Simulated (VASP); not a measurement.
# Al (Fm-3m) in VASP: further runs

Runs on Al. Level: PBE. Tasks: relaxation of cell and atoms, single point.

Everything below comes from runs of VASP 6.6.1. Logs are shortened: lines on timing, memory, paths and dates and some standing lists are left out, and cuts for length are marked.

### Step 1. The cell of the first run

The structure is cubic, space group Fm-3m (No. 225). Conventional cell: a = 4.050 Å, b = 4.050 Å, c = 4.050 Å, α = 90.00°, β = 90.00°, γ = 90.00°. Al (site symmetry m-3m) has 12 Al at 2.86 Å within 3.8 Å.

### Step 2. Relaxation of cell and atoms, PBE

File INCAR:

```
PREC = Accurate ; ENCUT = 500
EDIFF = 1E-7 ; ISMEAR = 0
SIGMA = 0.03 ; LREAL = False
LASPH = True ; NELM = 120
ALGO = Normal ; ISIF = 3
LWAVE = False ; LCHARG = False
GGA = PE ; IBRION = 2
NSW = 100 ; EDIFFG = -0.002
GGA_COMPAT = False ; NELMIN = 4
```

File KPOINTS:

```
Automatic mesh
0
Gamma
  24 24 24
```

File POSCAR:

```
Al
1.0
    0.0000000000      2.0248050000      2.0248050000
    2.0248050000      0.0000000000      2.0248050000
    2.0248050000      2.0248050000      0.0000000000
Al
1
Direct
    0.0000000000      0.0000000000      0.0000000000
```

Potentials or basis: VASP PAW PBE potentials, release 64 (Al).

The run is started by

```console
cat potpaw_PBE.64/Al/POTCAR > POTCAR
mpirun -np 1 vasp_std > vasp.out
```

OUTCAR:

```text
PREC = Accurate
   ENCUT = 500
   EDIFF = 1E-7
   ISMEAR = 0
   LREAL = False
   LASPH = True
   NELM = 120
   ISIF = 3
   GGA = PE
   IBRION = 2
   NSW = 100
   EDIFFG = -0.002
   NELMIN = 4

 ion  position               nearest neighbor table
   1  0.000  0.000  0.000-

  LATTYP: Found a face centered cubic cell.
 ALAT       =     4.0496100000

  Lattice vectors:

 A1 = (   0.0000000000,   2.0248050000,   2.0248050000)
 A2 = (   2.0248050000,   0.0000000000,   2.0248050000)
 A3 = (   2.0248050000,   2.0248050000,   0.0000000000)

Analysis of symmetry for initial positions (statically):
=====================================================================
 Subroutine PRICEL returns:
 Original cell was already a primitive cell.

 Routine SETGRP: Setting up the symmetry group for a
 face centered cubic supercell.

 Subroutine GETGRP returns: Found 48 space group operations
 (whereof 48 operations were pure point group operations)
 out of a pool of 48 trial point group operations.

The static configuration has the point symmetry O_h .

Analysis of symmetry for dynamics (positions and initial velocities):
=====================================================================
 Subroutine PRICEL returns:
 Original cell was already a primitive cell.

 Routine SETGRP: Setting up the symmetry group for a
 face centered cubic supercell.

 Subroutine GETGRP returns: Found 48 space group operations
 (whereof 48 operations were pure point group operations)
 out of a pool of 48 trial point group operations.

The dynamic configuration has the point symmetry O_h .

 Subroutine INISYM returns: Found 48 space group operations
 (whereof 48 operations are pure point group operations),
 and found     1 'primitive' translations

----------------------------------------------------------------------------------------

                                     Primitive cell

  volume of cell :      16.6027

  direct lattice vectors                    reciprocal lattice vectors
     0.000000000  2.024805000  2.024805000    -0.246937359  0.246937359  0.246937359
     2.024805000  0.000000000  2.024805000     0.246937359 -0.246937359  0.246937359
     2.024805000  2.024805000  0.000000000     0.246937359  0.246937359 -0.246937359

  length of vectors
     2.863506692  2.863506692  2.863506692     0.427708053  0.427708053  0.427708053

  position of ions in fractional coordinates (direct lattice)
     0.000000000  0.000000000  0.000000000

  ion indices of the primitive-cell ions
   primitive index   ion index
                 1           1

----------------------------------------------------------------------------------------

 KPOINTS: Automatic mesh

Automatic generation of k-mesh.
 Grid dimensions read from file:
 generate k-points for:   24   24   24

 Generating k-lattice:

  Cartesian coordinates                     Fractional coordinates (reciprocal lattice)
    -0.010289057  0.010289057  0.010289057     0.041666667  0.000000000  0.000000000
     0.010289057 -0.010289057  0.010289057     0.000000000  0.041666667  0.000000000
     0.010289057  0.010289057 -0.010289057     0.000000000  0.000000000  0.041666667

  Length of vectors
     0.017821169  0.017821169  0.017821169

  Shift w.r.t. Gamma in fractional coordinates (k-lattice)
     0.000000000  0.000000000  0.000000000

 Subroutine IBZKPT returns following result:
 ===========================================

 Found    413 irreducible k-points:

 Following reciprocal coordinates:
            Coordinates               Weight
  0.000000  0.000000  0.000000      1.000000
  0.041667  0.000000  0.000000      8.000000
  0.083333  0.000000  0.000000      8.000000
  0.125000  0.000000  0.000000      8.000000
  0.166667  0.000000  0.000000      8.000000
  0.208333  0.000000  0.000000      8.000000
[... 16 lines left out ...]
  0.416667  0.041667  0.000000     24.000000
  0.458333  0.041667  0.000000     24.000000
 [... further k-points ...]
   k-points           NKPTS =    413   k-points in BZ     NKDIM =    413   number of bands    NBANDS=      5
   number of dos      NEDOS =    301   number of ions     NIONS =      1
   total plane-waves  NPLWV =  13824
   dimension x,y,z NGX =    24 NGY =   24 NGZ =   24
   dimension x,y,z NGXF=    48 NGYF=   48 NGZF=   48
   ions per type =               1
   NGX,Y,Z   is equivalent  to a cutoff of  13.93, 13.93, 13.93 a.u.
   NGXF,Y,Z  is equivalent  to a cutoff of  27.87, 27.87, 27.87 a.u.
 SYSTEM =  unknown system
   PREC   = accura    normal or accurate (medium, high low for compatibility)
   ISTART =      0    job   : 0-new  1-cont  2-samecut
   ICHARG =      2    charge: 1-file 2-atom 10-const
   ISPIN  =      1    spin polarized calculation?
   LNONCOLLINEAR =      F non collinear calculations
   LSORBIT =      F    spin-orbit coupling
   LASPH  =      T    aspherical Exc in radial PAW
   ENCUT  =  500.0 eV  36.75 Ry    6.06 a.u.   5.22  5.22  5.22*2*pi/ulx,y,z
   NELM   =    120;   NELMIN=  4; NELMDL= -5     # of ELM steps
   EDIFF  = 0.1E-06   stopping-criterion for ELM
   LREAL  =      F    real-space projection
   EDIFFG = -.2E-02   stopping-criterion for IOM
   NSW    =    100    number of steps for IOM
   IBRION =      2    ionic relax: 0-MD 1-quasi-New 2-CG
   NFREE  =      1    steps in history (QN), initial steepest desc. (CG)
   ISIF   =      3    stress and relaxation
   ISYM   =      2    0-nonsym 1-usesym 2-fastsym
   POTIM  = 0.5000    time-step for ionic-motion
   TEBEG  =    0.0;   TEEND  =   0.0 temperature during run
   PSTRESS=    0.0 pullay stress
   NELECT =       3.0000    total number of electrons
   NUPDOWN=      -1.0000    fix difference up-down
   EMIN   =  10.00;   EMAX   =-10.00  energy-range for DOS
   EFERMI =   0.00;   METHOD = LEGACY
   ISMEAR =     0;   SIGMA  =   0.03  broadening in eV -4-tet -1-fermi 0-gaus
   EFERMI_NEDOS =   21; number of points for ismear=-14 and -15
   IALGO  =     38    algorithm
   IMIX   =      4    mixing-type and parameters
     AMIX     =   0.40;   BMIX     =  1.00
     AMIX_MAG =   1.60;   BMIX_MAG =  1.00
  volume/ion in A,a.u.               =      16.60       112.04
  Fermi-wavevector in a.u.,A,eV,Ry     =   0.925526  1.748991 11.654733  0.856599
  Thomas-Fermi vector in A             =   2.051390
   LORBIT       =      0    0 simple, 1 ext, 2 COOP (PROOUT), +10 PAW based schemes
   GGA     = PE    functional components
   LHFCALC =     F    Hartree Fock is set to
   AEXX    =    0.0000 exact exchange contribution
   IVDW    =     0    specifies the selected vdW correction
   LEPSILON=     F    determine dielectric tensor
   LRPA    =     F    only Hartree local field effects (RPA)
 conjugate gradient relaxation of ions
 non-spin polarized calculation
 Gauss-broadening in eV      SIGMA  =   0.03
  energy-cutoff  :      500.00
  volume of cell :       16.60
 maximum number of plane-waves:       444
 NGX is ok and might be reduce to    24

--------------------------------------- Ionic step        1  -------------------------------------------

 number of electron       3.0000000 magnetization

 Free energy of the ion-electron system (eV)
  ---------------------------------------------------
  ext. energy  EPLUGINS =         0.00000000
  ---------------------------------------------------
  free energy    TOTEN  =        -3.74402900 eV

  energy without entropy =       -3.74385175  energy(sigma->0) =       -3.74394038

------------------------ aborting loop because EDIFF is reached ----------------------------------------

  FORCE on cell =-STRESS in cart. coord.  units (eV):
  Direction    XX          YY          ZZ          XY          YZ          ZX
  --------------------------------------------------------------------------------------
  -------------------------------------------------------------------------------------
  Total       -0.0658496     -0.0658496     -0.0658496     -0.0000000     -0.0000000     -0.0000000
  in kB       -6.3545395     -6.3545395     -6.3545395     -0.0000000     -0.0000000     -0.0000000
  external PRESSURE =      -6.3545395 kB  Pullay stress =       0.0000000 kB
[... 55 lines left out ...]
  energy  without entropy=       -3.7441611282  energy(sigma->0) =       -3.74423257

--------------------------------------- Ionic step        3  -------------------------------------------

 number of electron       3.0000000 magnetization

 Free energy of the ion-electron system (eV)
  ---------------------------------------------------
  ext. energy  EPLUGINS =         0.00000000
  ---------------------------------------------------
  free energy    TOTEN  =        -3.74430903 eV

  energy without entropy =       -3.74416352  energy(sigma->0) =       -3.74423627

 E-fermi :   8.0269     XC(G=0): -10.2049

 val. band max:        8.0062606163   @ k =  -0.3333   0.3750   0.0417
 cond. band min:       8.0455259687   @ k =  -0.2917   0.4583   0.1667
 fundamental gap:      0.0392653525
 Fermi energy:         8.0269427925

 k-point     1 :       0.0000    0.0000    0.0000
  band No.  band energies     occupation
      1      -3.1268      2.00000
      2      20.6543      0.00000
      3      20.6543      0.00000
      4      20.6543      0.00000
      5      22.1625      0.00000

 k-point     2 :       0.0417    0.0000    0.0000
  band No.  band energies     occupation
      1      -3.0795      2.00000
      2      19.6569      0.00000
      3      20.4618      0.00000
      4      20.4618      0.00000
      5      22.4292      0.00000
[... 169 lines left out ...]
 k-point    24 :       0.4583    0.0417    0.0000
  band No.  band energies     occupation
      1       2.1937      2.00000
      2       5.0950      2.00000
      3      18.2783      0.00000
      4      18.7969      0.00000
      5      19.4954      0.00000

 [... further k-points ...]

------------------------ aborting loop because EDIFF is reached ----------------------------------------

  FORCE on cell =-STRESS in cart. coord.  units (eV):
  Direction    XX          YY          ZZ          XY          YZ          ZX
  --------------------------------------------------------------------------------------
  -------------------------------------------------------------------------------------
  Total        0.0001771      0.0001771      0.0001771      0.0000000      0.0000000     -0.0000000
  in kB        0.0172338      0.0172338      0.0172338      0.0000000      0.0000000     -0.0000000
  external PRESSURE =       0.0172338 kB  Pullay stress =       0.0000000 kB
[... 16 lines left out ...]
  FREE ENERGIE OF THE ION-ELECTRON SYSTEM (eV)
  ---------------------------------------------------
  free  energy   TOTEN  =        -3.7443090302 eV

  energy  without entropy=       -3.7441635181  energy(sigma->0) =       -3.74423627

 reached required accuracy - stopping structural energy minimisation
```

Run time: 62 s. Hardware: 1 thread of Intel Xeon 8481C, shared host; peak memory 0.16 GiB.

What came out:

| Property | Result |
| --- | --- |
| Free energy | -3.7443 eV |
| Relaxed volume | 16.46 Å³/atom |
| Relaxed cell | a = 2.855 Å, b = 2.855 Å, c = 2.855 Å, α = 60.00°, β = 60.00°, γ = 60.00° |
| Space group after relaxing (to 0.1 Å) | Fm-3m (No. 225) |
| Energy gained by relaxing | 0.3 meV/atom |
| Ionic steps | 3 |
| Pressure after relaxing | 0.0 GPa |
| Band gap on the k mesh | zero (an odd number of electrons rules out a gap without spin polarisation) |

Step by step:
```
step  energy change (eV)  largest force (eV/Å)  pressure (GPa)  volume (Å³)
   1              0.0000                0.0000           -0.64        16.60
   2             -0.0003                0.0000            0.09        16.45
   3             -0.0003                0.0000            0.00        16.46
```

Final structure:
```
Al
1.0
     0.00000    2.01913    2.01913
     2.01913    0.00000    2.01913
     2.01913    2.01913    0.00000
Al
1
Direct
  0.00000 0.00000 0.00000
```

### Step 3. Single point, PBE

This run uses another cell than the first one, of 16.47 Å³/atom.

File INCAR:

```
SYSTEM = Al
PREC = Accurate ; ENCUT = 500
EDIFF = 1E-6 ; ISMEAR = 0
SIGMA = 0.03 ; LREAL = .FALSE.
LASPH = .TRUE. ; NELM = 120
ALGO = Normal ; ISIF = 2
LWAVE = .FALSE. ; LCHARG = .FALSE.
GGA = PE ; NBANDS = 8
GGA_COMPAT = .FALSE.
```

File KPOINTS:

```
regular mesh
0
G
  26 26 26
  0 0 0
```

File POSCAR:

```
Al
1.0
    0.0000000000      2.0195634473      2.0195634473
    2.0195634473      0.0000000000      2.0195634473
    2.0195634473      2.0195634473      0.0000000000
Al
1
Direct
    0.0000000000      0.0000000000      0.0000000000
```

Potentials or basis: VASP PAW PBE potentials, release 64 (Al).

The run is started by

```console
cat potpaw_PBE.64/Al/POTCAR > POTCAR
mpirun -np 1 vasp_std > vasp.out
```

Wall time 28 s (1 thread of Intel Xeon (Emerald Rapids), shared host); peak memory 0.17 GiB.

The run converged. Its results:

| Quantity | Value |
| --- | --- |
| Free energy | -3.7472 eV |
| Pressure | 0.1 GPa |
| Band gap on the k mesh | zero (an odd number of electrons rules out a gap without spin polarisation) |

Levels at points of the mesh, in eV from the Fermi level:
```tsv
k point	band 1	band 2	band 3	band 4	band 5
(0.00, 0.00, 0.00)	-11.16	12.61	12.61	12.61	14.12
(0.50, 0.00, 0.00)	-4.61	-4.40	11.41	11.41	11.45
(0.50, 0.50, 0.00)	-2.94	-1.61	5.24	5.59	5.59
```

The gap in the log of VASP goes by the Fermi energy; the results here count the filled bands.